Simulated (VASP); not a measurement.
# Si4C3 (F-43m) in VASP: notebook

Runs on Si4C3. Level: PBE. Tasks: relaxation of cell and atoms, single point.

Program: VASP 6.6.1. These are calculated values, not measurements. Logs are shortened: lines on timing, memory, paths and dates and some standing lists are left out, and cuts for length are marked.

## (1) The cell of the first run

The structure is cubic, space group F-43m (No. 216). Conventional cell: a = 7.386 Å, b = 7.386 Å, c = 7.386 Å, α = 90.00°, β = 90.00°, γ = 90.00°. Within 2.3 Å of Si (site symmetry 3m) lie 1 C at 1.72 Å. C (site symmetry -43m) has 4 Si at 1.72 Å within 2.3 Å. Within 4.1 Å of C (site symmetry -43m) lie 12 Si at 3.08 Å and 8 C at 3.20 Å. Within 4.0 Å of C (site symmetry -43m) lie 12 Si at 3.04 Å and 10 C at 3.20 to 3.69 Å.

The cell was generated, and may not be a known phase.

## (2) Relaxation of cell and atoms, PBE

INCAR reads:

```
SYSTEM = Si4C3
PREC = Accurate ; ENCUT = 600
EDIFF = 1E-7 ; ISMEAR = 0
SIGMA = 0.2 ; LREAL = .False.
LASPH = .True. ; NELM = 120
ALGO = Normal ; ISIF = 3
LWAVE = .False. ; LCHARG = .False.
GGA = PE ; IBRION = 2
NSW = 36 ; EDIFFG = -0.08
GGA_COMPAT = .False. ; NELMIN = 4
```

KPOINTS reads:

```
regular mesh
0
Gamma
  4 4 4
  0 0 0
```

POSCAR reads:

```
Si4C3
1.0
    0.0000000000      3.6930466900      3.6930466900
    3.6930466900      0.0000000000      3.6930466900
    3.6930466900      3.6930466900      0.0000000000
Si C
4 3
Direct
    0.1341612200      0.1341612200      0.1341612200
    0.1341612200      0.1341612200      0.5975163400
    0.1341612200      0.5975163400      0.1341612200
    0.5975163400      0.1341612200      0.1341612200
    0.0000000000      0.0000000000      0.0000000000
    0.7500000000      0.7500000000      0.7500000000
    0.5000000000      0.5000000000      0.5000000000
```

Potentials or basis: VASP PAW PBE potentials, release 64 (Si, C).

Launch:

```sh
cat potpaw_PBE.64/Si/POTCAR potpaw_PBE.64/C/POTCAR > POTCAR
mpirun -np 1 vasp_std > vasp.out
```

OUTCAR:

```text
SYSTEM = Si4C3
   PREC = Accurate
   ENCUT = 600
   EDIFF = 1E-7
   ISMEAR = 0
   LREAL = .False.
   LASPH = .True.
   NELM = 120
   ISIF = 3
   GGA = PE
   IBRION = 2
   NSW = 36
   EDIFFG = -0.08
   NELMIN = 4

 ion  position               nearest neighbor table
   1  0.134  0.134  0.134-   5 1.72   3 2.42   4 2.42   2 2.42   2 2.80   3 2.80   4 2.80
   2  0.134  0.134  0.598-   5 1.72   3 2.42   4 2.42   1 2.42   1 2.80   3 2.80   4 2.80
   3  0.134  0.598  0.134-   5 1.72   2 2.42   4 2.42   1 2.42   1 2.80   2 2.80   4 2.80
   4  0.598  0.134  0.134-   5 1.72   2 2.42   3 2.42   1 2.42   2 2.80   3 2.80   1 2.80
   5  0.000  0.000  0.000-   2 1.72   3 1.72   4 1.72   1 1.72
   6  0.750  0.750  0.750-
   7  0.500  0.500  0.500-

  LATTYP: Found a face centered cubic cell.
 ALAT       =     7.3860933800

  Lattice vectors:

 A1 = (   0.0000000000,   3.6930466900,   3.6930466900)
 A2 = (   3.6930466900,   0.0000000000,   3.6930466900)
 A3 = (   3.6930466900,   3.6930466900,   0.0000000000)

Analysis of symmetry for initial positions (statically):
=====================================================================
 Subroutine PRICEL returns:
 Original cell was already a primitive cell.

 Routine SETGRP: Setting up the symmetry group for a
 face centered cubic supercell.

 Subroutine GETGRP returns: Found 24 space group operations
 (whereof 24 operations were pure point group operations)
 out of a pool of 48 trial point group operations.

The static configuration has the point symmetry T_d .

Analysis of symmetry for dynamics (positions and initial velocities):
=====================================================================
 Subroutine PRICEL returns:
 Original cell was already a primitive cell.

 Routine SETGRP: Setting up the symmetry group for a
 face centered cubic supercell.

 Subroutine GETGRP returns: Found 24 space group operations
 (whereof 24 operations were pure point group operations)
 out of a pool of 48 trial point group operations.

The dynamic configuration has the point symmetry T_d .

 Subroutine INISYM returns: Found 24 space group operations
 (whereof 24 operations are pure point group operations),
 and found     1 'primitive' translations

----------------------------------------------------------------------------------------

                                     Primitive cell

  volume of cell :     100.7359

  direct lattice vectors                    reciprocal lattice vectors
     0.000000000  3.693046690  3.693046690    -0.135389569  0.135389569  0.135389569
     3.693046690  0.000000000  3.693046690     0.135389569 -0.135389569  0.135389569
     3.693046690  3.693046690  0.000000000     0.135389569  0.135389569 -0.135389569

  length of vectors
     5.222756715  5.222756715  5.222756715     0.234501612  0.234501612  0.234501612

  position of ions in fractional coordinates (direct lattice)
     0.134161220  0.134161220  0.134161220
     0.134161220  0.134161220  0.597516340
     0.134161220  0.597516340  0.134161220
     0.597516340  0.134161220  0.134161220
     0.000000000  0.000000000  0.000000000
     0.750000000  0.750000000  0.750000000
     0.500000000  0.500000000  0.500000000

  ion indices of the primitive-cell ions
   primitive index   ion index
                 1           1
                 2           2
                 3           3
                 4           4
                 5           5
                 6           6
                 7           7

----------------------------------------------------------------------------------------

 KPOINTS: regular mesh

Automatic generation of k-mesh.
 Grid dimensions read from file:
 generate k-points for:    4    4    4

 Generating k-lattice:

  Cartesian coordinates                     Fractional coordinates (reciprocal lattice)
    -0.033847392  0.033847392  0.033847392     0.250000000  0.000000000  0.000000000
     0.033847392 -0.033847392  0.033847392     0.000000000  0.250000000  0.000000000
     0.033847392  0.033847392 -0.033847392     0.000000000  0.000000000  0.250000000

  Length of vectors
     0.058625403  0.058625403  0.058625403

  Shift w.r.t. Gamma in fractional coordinates (k-lattice)
     0.000000000  0.000000000  0.000000000

 Subroutine IBZKPT returns following result:
 ===========================================

 Found      8 irreducible k-points:

 Following reciprocal coordinates:
            Coordinates               Weight
  0.000000  0.000000  0.000000      1.000000
  0.250000  0.000000  0.000000      8.000000
  0.500000  0.000000  0.000000      4.000000
  0.250000  0.250000  0.000000      6.000000
  0.500000  0.250000  0.000000     24.000000
 -0.250000  0.250000  0.000000     12.000000
  0.500000  0.500000  0.000000      3.000000
 -0.250000  0.500000  0.250000      6.000000
   k-points           NKPTS =      8   k-points in BZ     NKDIM =      8   number of bands    NBANDS=     18
   number of dos      NEDOS =    301   number of ions     NIONS =      7
   total plane-waves  NPLWV =  74088
   dimension x,y,z NGX =    42 NGY =   42 NGZ =   42
   dimension x,y,z NGXF=    84 NGYF=   84 NGZF=   84
   ions per type =               4   3
   NGX,Y,Z   is equivalent  to a cutoff of  13.37, 13.37, 13.37 a.u.
   NGXF,Y,Z  is equivalent  to a cutoff of  26.74, 26.74, 26.74 a.u.
 SYSTEM =  Si4C3
   PREC   = accura    normal or accurate (medium, high low for compatibility)
   ISTART =      0    job   : 0-new  1-cont  2-samecut
   ICHARG =      2    charge: 1-file 2-atom 10-const
   ISPIN  =      1    spin polarized calculation?
   LNONCOLLINEAR =      F non collinear calculations
   LSORBIT =      F    spin-orbit coupling
   LASPH  =      T    aspherical Exc in radial PAW
   ENCUT  =  600.0 eV  44.10 Ry    6.64 a.u.  10.43 10.43 10.43*2*pi/ulx,y,z
   NELM   =    120;   NELMIN=  4; NELMDL= -5     # of ELM steps
   EDIFF  = 0.1E-06   stopping-criterion for ELM
   LREAL  =      F    real-space projection
   EDIFFG = -.8E-01   stopping-criterion for IOM
   NSW    =     36    number of steps for IOM
   IBRION =      2    ionic relax: 0-MD 1-quasi-New 2-CG
   NFREE  =      1    steps in history (QN), initial steepest desc. (CG)
   ISIF   =      3    stress and relaxation
   ISYM   =      2    0-nonsym 1-usesym 2-fastsym
   POTIM  = 0.5000    time-step for ionic-motion
   TEBEG  =    0.0;   TEEND  =   0.0 temperature during run
   PSTRESS=    0.0 pullay stress
   NELECT =      28.0000    total number of electrons
   NUPDOWN=      -1.0000    fix difference up-down
   EMIN   =  10.00;   EMAX   =-10.00  energy-range for DOS
   EFERMI =   0.00;   METHOD = LEGACY
   ISMEAR =     0;   SIGMA  =   0.20  broadening in eV -4-tet -1-fermi 0-gaus
   EFERMI_NEDOS =   21; number of points for ismear=-14 and -15
   IALGO  =     38    algorithm
   IMIX   =      4    mixing-type and parameters
     AMIX     =   0.40;   BMIX     =  1.00
     AMIX_MAG =   1.60;   BMIX_MAG =  1.00
  volume/ion in A,a.u.               =      14.39        97.11
  Fermi-wavevector in a.u.,A,eV,Ry     =   1.068397  2.018978 15.530675  1.141472
  Thomas-Fermi vector in A             =   2.204044
   LORBIT       =      0    0 simple, 1 ext, 2 COOP (PROOUT), +10 PAW based schemes
   GGA     = PE    functional components
   LHFCALC =     F    Hartree Fock is set to
   AEXX    =    0.0000 exact exchange contribution
   IVDW    =     0    specifies the selected vdW correction
   LEPSILON=     F    determine dielectric tensor
   LRPA    =     F    only Hartree local field effects (RPA)
 conjugate gradient relaxation of ions
 non-spin polarized calculation
 Gauss-broadening in eV      SIGMA  =   0.20
  energy-cutoff  :      600.00
  volume of cell :      100.74
 maximum number of plane-waves:      3383
 NGX is ok and might be reduce to    42

--------------------------------------- Ionic step        1  -------------------------------------------

 number of electron      27.9999999 magnetization

 Free energy of the ion-electron system (eV)
  ---------------------------------------------------
  ext. energy  EPLUGINS =         0.00000000
  ---------------------------------------------------
  free energy    TOTEN  =       -32.99443818 eV

  energy without entropy =      -32.89438479  energy(sigma->0) =      -32.94441149

------------------------ aborting loop because EDIFF is reached ----------------------------------------

  FORCE on cell =-STRESS in cart. coord.  units (eV):
  Direction    XX          YY          ZZ          XY          YZ          ZX
  --------------------------------------------------------------------------------------
  -------------------------------------------------------------------------------------
  Total        2.5692440      2.5692440      2.5692440      0.0000000      0.0000000      0.0000000
  in kB       40.8631221     40.8631221     40.8631221      0.0000000      0.0000000      0.0000000
  external PRESSURE =      40.8631221 kB  Pullay stress =       0.0000000 kB

 VOLUME and BASIS-vectors are now :
 -----------------------------------------------------------------------------
  energy-cutoff  :      600.00
  volume of cell :      100.74
      direct lattice vectors                 reciprocal lattice vectors
     0.000000000  3.693046690  3.693046690    -0.135389569  0.135389569  0.135389569
     3.693046690  0.000000000  3.693046690     0.135389569 -0.135389569  0.135389569
     3.693046690  3.693046690  0.000000000     0.135389569  0.135389569 -0.135389569
[... 83 lines left out ...]
 POSITION                                       TOTAL-FORCE (eV/Angst)
 -----------------------------------------------------------------------------------
      1.04347      1.04347      1.04347        -0.064913     -0.064913     -0.064913
      2.67507      2.67507      1.04347         0.064913      0.064913     -0.064913
      2.67507      1.04347      2.67507         0.064913     -0.064913      0.064913
      1.04347      2.67507      2.67507        -0.064913      0.064913      0.064913
      0.00000      0.00000      0.00000         0.000000      0.000000      0.000000
      5.57781      5.57781      5.57781        -0.000000      0.000000      0.000000
      3.71854      3.71854      3.71854        -0.000000      0.000000      0.000000
 -----------------------------------------------------------------------------------
    total drift:                                0.000000      0.000000      0.000000

  FREE ENERGIE OF THE ION-ELECTRON SYSTEM (eV)
  ---------------------------------------------------
  free  energy   TOTEN  =       -33.6345883802 eV

  energy  without entropy=      -33.5189346248  energy(sigma->0) =      -33.57676150

--------------------------------------- Ionic step        4  -------------------------------------------

 number of electron      28.0000000 magnetization

 Free energy of the ion-electron system (eV)
  ---------------------------------------------------
  ext. energy  EPLUGINS =         0.00000000
  ---------------------------------------------------
  free energy    TOTEN  =       -33.63514370 eV

  energy without entropy =      -33.51962336  energy(sigma->0) =      -33.57738353

 E-fermi :   6.1186     XC(G=0): -10.2030

 val. band max:        6.1066690613   @ k =   0.5000   0.2500   0.0000
 cond. band min:       6.1381819046   @ k =  -0.2500   0.2500   0.0000
 fundamental gap:      0.0315128433
 Fermi energy:         6.1186068471

 k-point     1 :       0.0000    0.0000    0.0000
  band No.  band energies     occupation
      1      -9.4864      2.00000
      2      -5.3500      2.00000
      3      -2.6814      2.00000
      4      -1.7345      2.00000
      5      -1.7345      2.00000
      6      -1.7345      2.00000
[... 10 lines left out ...]
     17       6.9968      0.00000
     18       6.9968      0.00000
[... 167 lines left out ...]
 POSITION                                       TOTAL-FORCE (eV/Angst)
 -----------------------------------------------------------------------------------
      1.04202      1.04202      1.04202         0.001103      0.001103      0.001103
      2.67580      2.67580      1.04202        -0.001103     -0.001103      0.001103
      2.67580      1.04202      2.67580        -0.001103      0.001103     -0.001103
      1.04202      2.67580      2.67580         0.001103     -0.001103     -0.001103
      0.00000      0.00000      0.00000        -0.000000     -0.000000     -0.000000
      5.57674      5.57674      5.57674        -0.000000     -0.000000     -0.000000
      3.71782      3.71782      3.71782        -0.000000     -0.000000     -0.000000
 -----------------------------------------------------------------------------------
    total drift:                                0.000000      0.000000      0.000000

  FREE ENERGIE OF THE ION-ELECTRON SYSTEM (eV)
  ---------------------------------------------------
  free  energy   TOTEN  =       -33.6351436983 eV

  energy  without entropy=      -33.5196233582  energy(sigma->0) =      -33.57738353

 reached required accuracy - stopping structural energy minimisation
```

Run time: 96 s. Hardware: 1 thread of Intel Xeon (Emerald Rapids), shared host; peak memory 0.26 GiB.

Results:

```
Free energy                           : -33.6351 eV
Relaxed volume                        : 14.68 Å³/atom
Relaxed cell                          : a = 5.258 Å, b = 5.258 Å, c = 5.258 Å, α = 60.00°, β = 60.00°, γ = 60.00°
Space group after relaxing (to 0.1 Å) : F-43m (No. 216)
Energy gained by relaxing             : 91.5 meV/atom
Ionic steps                           : 4
Pressure after relaxing               : -0.2 GPa
Band gap on the k mesh                : zero (bands 14 and 15 overlap by 1.73 eV)
```

Step by step:
| step | energy change (eV) | largest force (eV/Å) | pressure (GPa) | volume (Å³) |
| --- | --- | --- | --- | --- |
| 1 | 0.0000 | 4.0686 | 4.09 | 100.74 |
| 2 | 1.0010 | 7.0907 | 2.53 | 106.18 |
| 3 | -0.6402 | 0.1124 | -0.24 | 102.84 |
| 4 | -0.6407 | 0.0019 | -0.19 | 102.78 |

Final structure:
```cif
data_structure
_symmetry_space_group_name_H-M 'P 1'
_symmetry_Int_Tables_number 1
_cell_length_a 5.2578
_cell_length_b 5.2578
_cell_length_c 5.2578
_cell_angle_alpha 60.000
_cell_angle_beta 60.000
_cell_angle_gamma 60.000
_cell_volume 102.78
loop_
_atom_site_label
_atom_site_type_symbol
_atom_site_fract_x
_atom_site_fract_y
_atom_site_fract_z
_atom_site_occupancy
Si1 Si 0.14014 0.14014 0.14014 1
Si2 Si 0.14014 0.14014 0.57958 1
Si3 Si 0.14014 0.57958 0.14014 1
Si4 Si 0.57958 0.14014 0.14014 1
C1 C 0.00000 0.00000 0.00000 1
C2 C 0.75000 0.75000 0.75000 1
C3 C 0.50000 0.50000 0.50000 1
```

Levels at points of the mesh, in eV from the Fermi level:
| k point | band 10 | band 11 | band 12 | band 13 | band 14 | band 15 | band 16 | band 17 | band 18 |
| --- | --- | --- | --- | --- | --- | --- | --- | --- | --- |
| (0.00, 0.00, 0.00) | -5.28 | -1.70 | -1.70 | -1.70 | -1.47 | -1.47 | 0.88 | 0.88 | 0.88 |
| (0.50, 0.00, 0.00) | -3.82 | -1.98 | -1.98 | -0.94 | -0.39 | -0.39 | 0.81 | 2.13 | 2.13 |
| (0.50, 0.50, 0.00) | -3.70 | -0.90 | -0.53 | -0.53 | 0.27 | 0.27 | 0.42 | 0.63 | 0.63 |

Caveat: the k points lie up to 0.37 Å⁻¹ apart in the final cell, too coarse for converged energies and pressures of a metal.

## (3) Relaxation of cell and atoms, PBE

This run uses another cell than the first one, of 15.82 Å³/atom.

INCAR reads:

```
SYSTEM = Si4C3
PREC     = Accurate       ! precision mode
ENCUT    = 600            ! plane-wave cutoff, eV
EDIFF    = 1E-7           ! SCF threshold, eV
ISMEAR   = 0              ! smearing method
SIGMA    = 0.2            ! smearing width, eV
LREAL    = .False.        ! projectors in reciprocal space
LASPH    = .True.         ! aspherical terms in the spheres
NELM     = 120            ! most SCF steps
ALGO     = Normal         ! electronic algorithm
ISIF     = 3              ! what is computed and relaxed
LWAVE    = .False.        ! write WAVECAR
LCHARG   = .False.        ! write CHGCAR
GGA      = PE             ! functional
IBRION   = 2              ! ionic algorithm
NSW      = 36             ! ionic steps
EDIFFG   = -0.08          ! ionic threshold
GGA_COMPAT= .False.      
NELMIN   = 4
```

KPOINTS reads:

```
Automatic mesh
0
Gamma
  4 4 4
  0 0 0
```

POSCAR reads:

```
Si4C3
1.0
    0.0000000000      3.8113986700      3.8113986700
    3.8113986700      0.0000000000      3.8113986700
    3.8113986700      3.8113986700      0.0000000000
Si C
4 3
Direct
    0.1120247000      0.1120247000      0.1120247000
    0.1120247000      0.1120247000      0.6639259000
    0.1120247000      0.6639259000      0.1120247000
    0.6639259000      0.1120247000      0.1120247000
    0.0000000000      0.0000000000      0.0000000000
    0.2500000000      0.2500000000      0.2500000000
    0.5000000000      0.5000000000      0.5000000000
```

Potentials or basis: VASP PAW PBE potentials, release 64 (Si, C).

Launch:

```sh
cat potpaw_PBE.64/Si/POTCAR potpaw_PBE.64/C/POTCAR > POTCAR
mpirun -np 1 vasp_std > vasp.out
```

Wall time 4.8 min (1 thread of Intel Xeon (Emerald Rapids), shared host); peak memory 0.32 GiB.

Results (log left out):

| Item | Value |
| --- | --- |
| Free energy | -31.7314 eV |
| Relaxed volume | 21.70 Å³/atom |
| Relaxed cell | a = 5.989 Å, b = 5.989 Å, c = 5.989 Å, α = 60.00°, β = 60.00°, γ = 60.00° |
| Space group after relaxing (to 0.1 Å) | F-43m (No. 216) |
| Pressure after relaxing | -0.2 GPa |
| Largest force after relaxing | 0.043 eV/Å |
| Band gap on the k mesh | zero (bands 14 and 15 overlap by 0.61 eV) |

Forces in eV/Å, atoms in the order of the input:
```
Si   0.025  0.025  0.025
Si  -0.025 -0.025  0.025
Si  -0.025  0.025 -0.025
Si   0.025 -0.025 -0.025
C    0.000  0.000  0.000
C    0.000  0.000  0.000
C    0.000  0.000  0.000
```

Final structure:
```cif
data_structure
_symmetry_space_group_name_H-M 'P 1'
_symmetry_Int_Tables_number 1
_cell_length_a 5.9889
_cell_length_b 5.9889
_cell_length_c 5.9889
_cell_angle_alpha 60.000
_cell_angle_beta 60.000
_cell_angle_gamma 60.000
_cell_volume 151.89
loop_
_atom_site_label
_atom_site_type_symbol
_atom_site_fract_x
_atom_site_fract_y
_atom_site_fract_z
_atom_site_occupancy
Si1 Si 0.12535 0.12535 0.12535 1
Si2 Si 0.12535 0.12535 0.62396 1
Si3 Si 0.12535 0.62396 0.12535 1
Si4 Si 0.62396 0.12535 0.12535 1
C1 C 0.00000 0.00000 0.00000 1
C2 C 0.25000 0.25000 0.25000 1
C3 C 0.50000 0.50000 0.50000 1
```

Levels at points of the mesh, in eV from the Fermi level:
```
           k point  band 12  band 13  band 14  band 15  band 16  band 17
(0.00, 0.00, 0.00)    -1.26    -0.56    -0.56    -0.56     1.19     1.19
(0.50, 0.00, 0.00)    -1.47    -0.31    -0.08    -0.08     0.90     1.41
(0.50, 0.50, 0.00)    -0.83    -0.66    -0.66     0.34     0.43     0.46
```

Caveat: the volume moved by over 15 % at a fixed basis, so the end points are rough; semilocal functionals underestimate gaps, and a narrow one can read as zero; the relaxation stopped at a loose force limit of 0.08 eV/Å, so its end isn't a converged minimum.

[end of part 1 of 2]

The gap in the log of VASP goes by the Fermi energy; the results here count the filled bands.